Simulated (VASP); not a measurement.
# In2SiH2 (P-1) in VASP: relaxation of cell and atoms with PBE

Aim: the relaxation of cell and atoms of In2SiH2 with PBE.

Everything below comes from runs of VASP 6.6.1. Logs are shortened: lines on timing, memory, paths and dates and some standing lists are left out, and cuts for length are marked.

**1. The cell of the first run**

The typed cell holds 5 atoms: a = 3.761 Å, b = 3.773 Å, c = 5.282 Å, α = 77.13°, β = 76.73°, γ = 89.19°.

The cell was generated, and may not be a known phase.

**2. Relaxation of cell and atoms, PBE**

The input, INCAR:

```
SYSTEM = In2SiH2
ALGO = Normal ; EDIFF = 1E-7
EDIFFG = -0.08 ; ENCUT = 500
GGA = PE ; GGA_COMPAT = .False.
IBRION = 2 ; ISIF = 3
ISMEAR = 0 ; LASPH = .True.
LCHARG = .False. ; LREAL = .False.
LWAVE = .False. ; NELM = 120
NELMIN = 4 ; NSW = 36
PREC = Accurate ; SIGMA = 0.15
```

The input, KPOINTS:

```
k-points
0
Gamma
  3 3 3
  0 0 0
```

The input, POSCAR:

```
In2SiH2
1.0
    3.7610866700      0.0000000000      0.0000000000
    0.0533688700      3.7729894300      0.0000000000
    1.2123108900      1.1591458200      5.0081767400
In Si H
2 1 2
Direct
    0.8253063000      0.8226198000      0.2874224500
    0.1746937000      0.1773802000      0.7125775500
    0.5000000000      0.5000000000      0.0000000000
    0.3477231300      0.3442068700      0.1941591400
    0.6522768700      0.6557931300      0.8058408600
```

Potentials or basis: VASP PAW PBE potentials, release 64 (In_d, Si, H).

The run is started by

```sh
cat potpaw_PBE.64/In_d/POTCAR potpaw_PBE.64/Si/POTCAR potpaw_PBE.64/H/POTCAR > POTCAR
mpirun -np 1 vasp_std > vasp.out
```

OUTCAR:

```text
SYSTEM = In2SiH2
   EDIFF = 1E-7
   EDIFFG = -0.08
   ENCUT = 500
   GGA = PE
   IBRION = 2
   ISIF = 3
   ISMEAR = 0
   LASPH = .True.
   LREAL = .False.
   NELM = 120
   NELMIN = 4
   NSW = 36
   PREC = Accurate

 ion  position               nearest neighbor table
   1  0.825  0.823  0.287-   3 2.65   2 3.02   3 3.03   3 3.06   2 3.36   2 3.39   2 3.40   3 3.46
                             2 3.49
   2  0.175  0.177  0.713-   3 2.65   1 3.02   3 3.03   3 3.06   1 3.36   1 3.39   1 3.40   3 3.46
                             1 3.49
   3  0.500  0.500  0.000-   4 1.09   5 1.09   1 2.65   2 2.65   2 3.03   1 3.03   1 3.06   2 3.06
                             2 3.46   1 3.46
   4  0.348  0.344  0.194-   3 1.09
   5  0.652  0.656  0.806-   3 1.09

  LATTYP: Found a triclinic cell.
 ALAT       =     3.7610866700
 B/A-ratio  =     1.4064712210
 C/A-ratio  =     2.2976172628
 COS(alpha) =     0.0006330257
 COS(beta)  =     0.5816981454
 COS(gamma) =     0.7009103619

  Lattice vectors:

 A1 = (  -3.7610866700,   0.0000000000,   0.0000000000)
 A2 = (  -3.7077178000,   3.7729894300,   0.0000000000)
 A3 = (  -5.0267664300,  -4.9321352500,  -5.0081767400)

Analysis of symmetry for initial positions (statically):
=====================================================================
 Subroutine PRICEL returns:
 Original cell was already a primitive cell.

 Routine SETGRP: Setting up the symmetry group for a
 triclinic supercell.

 Subroutine GETGRP returns: Found  2 space group operations
 (whereof  2 operations were pure point group operations)
 out of a pool of  2 trial point group operations.

The static configuration has the point symmetry S_2 .

Analysis of symmetry for dynamics (positions and initial velocities):
=====================================================================
 Subroutine PRICEL returns:
 Original cell was already a primitive cell.

 Routine SETGRP: Setting up the symmetry group for a
 triclinic supercell.

 Subroutine GETGRP returns: Found  2 space group operations
 (whereof  2 operations were pure point group operations)
 out of a pool of  2 trial point group operations.

The dynamic configuration has the point symmetry S_2 .

 Subroutine INISYM returns: Found  2 space group operations
 (whereof  2 operations are pure point group operations),
 and found     1 'primitive' translations

----------------------------------------------------------------------------------------

                                     Primitive cell

  volume of cell :      71.0687

  direct lattice vectors                    reciprocal lattice vectors
     3.761086670  0.000000000  0.000000000     0.265880605 -0.003760877 -0.063490281
     0.053368870  3.772989430  0.000000000     0.000000000  0.265041824 -0.061344105
     1.212310890  1.159145820  5.008176740     0.000000000  0.000000000  0.199673464

  length of vectors
     3.761086670  3.773366862  5.281586029     0.273381887  0.272048282  0.199673464

  position of ions in fractional coordinates (direct lattice)
     0.825306300  0.822619800  0.287422450
     0.174693700  0.177380200  0.712577550
     0.500000000  0.500000000  0.000000000
     0.347723130  0.344206870  0.194159140
     0.652276870  0.655793130  0.805840860

  ion indices of the primitive-cell ions
   primitive index   ion index
                 1           1
                 2           2
                 3           3
                 4           4
                 5           5

----------------------------------------------------------------------------------------

 KPOINTS: k-points

Automatic generation of k-mesh.
 Grid dimensions read from file:
 generate k-points for:    3    3    3

 Generating k-lattice:

  Cartesian coordinates                     Fractional coordinates (reciprocal lattice)
     0.088626868 -0.001253626 -0.021163427     0.333333333  0.000000000 -0.000000000
     0.000000000  0.088347275 -0.020448035     0.000000000  0.333333333  0.000000000
     0.000000000  0.000000000  0.066557821     0.000000000  0.000000000  0.333333333

  Length of vectors
     0.091127296  0.090682761  0.066557821

  Shift w.r.t. Gamma in fractional coordinates (k-lattice)
     0.000000000  0.000000000  0.000000000

 Subroutine IBZKPT returns following result:
 ===========================================

 Found     14 irreducible k-points:

 Following reciprocal coordinates:
            Coordinates               Weight
  0.000000  0.000000  0.000000      1.000000
  0.333333  0.000000  0.000000      2.000000
  0.000000  0.333333  0.000000      2.000000
  0.333333  0.333333  0.000000      2.000000
 -0.333333  0.333333 -0.000000      2.000000
  0.000000  0.000000  0.333333      2.000000
  0.333333  0.000000  0.333333      2.000000
 -0.333333 -0.000000  0.333333      2.000000
  0.000000  0.333333  0.333333      2.000000
  0.333333  0.333333  0.333333      2.000000
 -0.333333  0.333333  0.333333      2.000000
  0.000000 -0.333333  0.333333      2.000000
  0.333333 -0.333333  0.333333      2.000000
 -0.333333 -0.333333  0.333333      2.000000
   k-points           NKPTS =     14   k-points in BZ     NKDIM =     14   number of bands    NBANDS=     20
   number of dos      NEDOS =    301   number of ions     NIONS =      5
   total plane-waves  NPLWV =  31360
   dimension x,y,z NGX =    28 NGY =   28 NGZ =   40
   dimension x,y,z NGXF=    56 NGYF=   56 NGZF=   80
   ions per type =               2   1   2
   NGX,Y,Z   is equivalent  to a cutoff of  12.38, 12.34, 12.59 a.u.
   NGXF,Y,Z  is equivalent  to a cutoff of  24.75, 24.67, 25.18 a.u.
 SYSTEM =  In2SiH2
   PREC   = accura    normal or accurate (medium, high low for compatibility)
   ISTART =      0    job   : 0-new  1-cont  2-samecut
   ICHARG =      2    charge: 1-file 2-atom 10-const
   ISPIN  =      1    spin polarized calculation?
   LNONCOLLINEAR =      F non collinear calculations
   LSORBIT =      F    spin-orbit coupling
   LASPH  =      T    aspherical Exc in radial PAW
   ENCUT  =  500.0 eV  36.75 Ry    6.06 a.u.   6.86  6.88  9.63*2*pi/ulx,y,z
   NELM   =    120;   NELMIN=  4; NELMDL= -5     # of ELM steps
   EDIFF  = 0.1E-06   stopping-criterion for ELM
   LREAL  =      F    real-space projection
   EDIFFG = -.8E-01   stopping-criterion for IOM
   NSW    =     36    number of steps for IOM
   IBRION =      2    ionic relax: 0-MD 1-quasi-New 2-CG
   NFREE  =      1    steps in history (QN), initial steepest desc. (CG)
   ISIF   =      3    stress and relaxation
   ISYM   =      2    0-nonsym 1-usesym 2-fastsym
   POTIM  = 0.5000    time-step for ionic-motion
   TEBEG  =    0.0;   TEEND  =   0.0 temperature during run
   PSTRESS=    0.0 pullay stress
   NELECT =      32.0000    total number of electrons
   NUPDOWN=      -1.0000    fix difference up-down
   EMIN   =  10.00;   EMAX   =-10.00  energy-range for DOS
   EFERMI =   0.00;   METHOD = LEGACY
   ISMEAR =     0;   SIGMA  =   0.15  broadening in eV -4-tet -1-fermi 0-gaus
   EFERMI_NEDOS =   21; number of points for ismear=-14 and -15
   IALGO  =     38    algorithm
   IMIX   =      4    mixing-type and parameters
     AMIX     =   0.40;   BMIX     =  1.00
     AMIX_MAG =   1.60;   BMIX_MAG =  1.00
  volume/ion in A,a.u.               =      14.21        95.92
  Fermi-wavevector in a.u.,A,eV,Ry     =   1.254773  2.371178 21.421778  1.574456
  Thomas-Fermi vector in A             =   2.388562
   LORBIT       =      0    0 simple, 1 ext, 2 COOP (PROOUT), +10 PAW based schemes
   GGA     = PE    functional components
   LHFCALC =     F    Hartree Fock is set to
   AEXX    =    0.0000 exact exchange contribution
   IVDW    =     0    specifies the selected vdW correction
   LEPSILON=     F    determine dielectric tensor
   LRPA    =     F    only Hartree local field effects (RPA)
 conjugate gradient relaxation of ions
 non-spin polarized calculation
 Gauss-broadening in eV      SIGMA  =   0.15
  energy-cutoff  :      500.00
  volume of cell :       71.07
 maximum number of plane-waves:      1830
   NGX = 13   NGY = 13   NGZ = 19

--------------------------------------- Ionic step        1  -------------------------------------------

 number of electron      32.0000010 magnetization

 Free energy of the ion-electron system (eV)
  ---------------------------------------------------
  ext. energy  EPLUGINS =         0.00000000
  ---------------------------------------------------
  free energy    TOTEN  =        -8.89256361 eV

  energy without entropy =       -8.86282620  energy(sigma->0) =       -8.87769490

------------------------ aborting loop because EDIFF is reached ----------------------------------------

  FORCE on cell =-STRESS in cart. coord.  units (eV):
  Direction    XX          YY          ZZ          XY          YZ          ZX
  --------------------------------------------------------------------------------------
  -------------------------------------------------------------------------------------
  Total        8.1591522      8.6397106     33.9578100      6.0292432    -10.6153283     -9.9898794
  in kB      183.9403625    194.7740976    765.5466836    135.9235815   -239.3125289   -225.2123742
  external PRESSURE =     381.4203812 kB  Pullay stress =       0.0000000 kB
[... 98 lines left out ...]
  FREE ENERGIE OF THE ION-ELECTRON SYSTEM (eV)
  ---------------------------------------------------
  free  energy   TOTEN  =       -13.6222737154 eV

  energy  without entropy=      -13.5928813927  energy(sigma->0) =      -13.60757755

 E-fermi :   4.1222     XC(G=0):  -8.8607

 val. band max:        4.1078587223   @ k =   0.0000  -0.3333   0.3333
 cond. band min:       4.1449182947   @ k =   0.3333  -0.3333   0.3333
 fundamental gap:      0.0370595724
 Fermi energy:         4.1221959927

 k-point     1 :       0.0000    0.0000    0.0000
  band No.  band energies     occupation
      1     -10.4457      2.00000
      2     -10.4415      2.00000
      3     -10.4292      2.00000
      4     -10.4127      2.00000
      5     -10.3761      2.00000
      6     -10.3753      2.00000
[... 311 lines left out ...]
     19       4.6283      0.00000
     20       6.7747      0.00000

 E-fermi :   6.4077     XC(G=0): -10.0559

 val. band max:        6.3959557861   @ k =   0.3333  -0.3333   0.3333
 cond. band min:       6.4183793242   @ k =   0.0000   0.3333   0.3333
 fundamental gap:      0.0224235381
 Fermi energy:         6.4077403738

 k-point     1 :       0.0000    0.0000    0.0000
  band No.  band energies     occupation
      1      -7.9368      2.00000
      2      -7.9262      2.00000
      3      -7.9080      2.00000
      4      -7.8637      2.00000
      5      -7.8541      2.00000
      6      -7.8429      2.00000
[... 311 lines left out ...]
     19       8.6125      0.00000
     20      10.7419      0.00000

[... ionic steps 4 to 24 ...]

--------------------------------------- Ionic step       25  -------------------------------------------

 number of electron      31.9999990 magnetization

------------------------ aborting loop because EDIFF is reached ----------------------------------------
[... 73 lines left out ...]
--------------------------------------- Ionic step       27  -------------------------------------------

 number of electron      31.9999983 magnetization

 Free energy of the ion-electron system (eV)
  ---------------------------------------------------
  ext. energy  EPLUGINS =         0.00000000
  ---------------------------------------------------
  free energy    TOTEN  =       -15.31550532 eV

  energy without entropy =      -15.30246275  energy(sigma->0) =      -15.30898403

 E-fermi :   5.5148     XC(G=0):  -9.6263

 val. band max:        5.4982084374   @ k =   0.3333   0.0000   0.3333
 cond. band min:       5.5307421522   @ k =  -0.3333   0.3333  -0.0000
 fundamental gap:      0.0325337148
 Fermi energy:         5.5147582742

 k-point     1 :       0.0000    0.0000    0.0000
  band No.  band energies     occupation
      1      -8.8010      2.00000
      2      -8.7725      2.00000
      3      -8.7541      2.00000
      4      -8.7531      2.00000
      5      -8.7124      2.00000
      6      -8.6740      2.00000
[... 343 lines left out ...]
  FREE ENERGIE OF THE ION-ELECTRON SYSTEM (eV)
  ---------------------------------------------------
  free  energy   TOTEN  =       -15.3155053156 eV

  energy  without entropy=      -15.3024627480  energy(sigma->0) =      -15.30898403

 reached required accuracy - stopping structural energy minimisation
```

It took 5.7 min on 1 thread of Intel Xeon 8481C, shared host; peak memory 0.19 GiB.

What came out:

* Free energy: -15.3155 eV
* Relaxed volume: 17.19 Å³/atom
* Relaxed cell: a = 4.159 Å, b = 4.159 Å, c = 5.355 Å, α = 77.17°, β = 79.41°, γ = 73.67°
* Space group after relaxing (to 0.1 Å): P-1 (No. 2)
* Energy gained by relaxing: 1284.6 meV/atom
* Ionic steps: 27
* Pressure after relaxing: 0.1 GPa
* Largest force after relaxing: 0.079 eV/Å
* Band gap on the k mesh: zero (bands 16 and 17 overlap by 1.37 eV)

Forces in eV/Å, atoms in the order of the input:
```
In   0.018  0.000 -0.013
In  -0.018  0.000  0.013
Si   0.000  0.000  0.000
H   -0.009 -0.003  0.079
H    0.009  0.003 -0.079
```

The path:
```tsv
step	energy change (eV)	largest force (eV/Å)	pressure (GPa)	volume (Å³)
1	0.0000	17.0616	38.14	71.07
2	-4.6863	0.3730	-6.20	108.51
3	-4.7297	0.3071	-6.00	107.04
4	-4.7792	0.2780	-5.78	105.55
5	-5.7368	0.5600	-2.28	87.74
6	-5.9061	0.6675	3.97	79.27
7	-5.9571	0.3861	0.19	83.09
8	-5.9745	0.4080	1.16	81.91
9	-5.9749	0.4131	1.39	81.65
10	-6.0841	0.1510	-0.12	83.18
11	-6.1605	0.2632	-2.00	86.41
12	-6.1633	0.2241	-1.82	85.91
13	-6.2246	0.3052	-1.02	84.27
14	-6.2272	0.3259	-0.77	83.90
15	-6.2642	0.2770	-0.23	82.60
16	-6.2850	0.1834	0.74	80.83
17	-6.3079	0.1814	0.59	81.57
18	-6.3474	0.1844	-0.06	83.68
19	-6.2447	0.4446	-0.37	87.48
20	-6.3546	0.2043	-0.34	84.39
21	-6.3744	0.1980	0.06	84.37
22	-6.3759	0.2084	0.23	84.35
23	-6.3902	0.1953	0.02	84.85
24	-6.3957	0.1868	-0.17	85.33
25	-6.4072	0.1235	0.10	85.26
26	-6.4141	0.1095	0.54	85.14
27	-6.4229	0.0792	0.13	85.96
```

Final structure:
```
In Si H
1.0
     4.11538    0.54580   -0.25428
     0.62674    4.10859   -0.16367
     1.14576    1.23182    5.08440
In Si H
2 1 2
Direct
  0.81525 0.80756 0.26424
  0.18475 0.19244 0.73576
  0.50000 0.50000 0.00000
  0.30412 0.31121 0.26711
  0.69588 0.68879 0.73289
```

Levels at points of the mesh, in eV from the Fermi level:
```csv
k point,band 14,band 15,band 16,band 17,band 18,band 19
"(0.00, 0.00, 0.00)",-2.20,-1.35,-0.31,1.08,2.15,2.51
```

Caveat: the k points lie up to 0.53 Å⁻¹ apart in the final cell, too coarse for converged energies and pressures of a metal; the volume moved by over 15 % at a fixed basis, so the end points are rough; spin-orbit coupling is left out, which moves the levels of the heavy elements; the relaxation stopped at a loose force limit of 0.08 eV/Å, so its end isn't a converged minimum.

The gap in the log of VASP goes by the Fermi energy; the results here count the filled bands.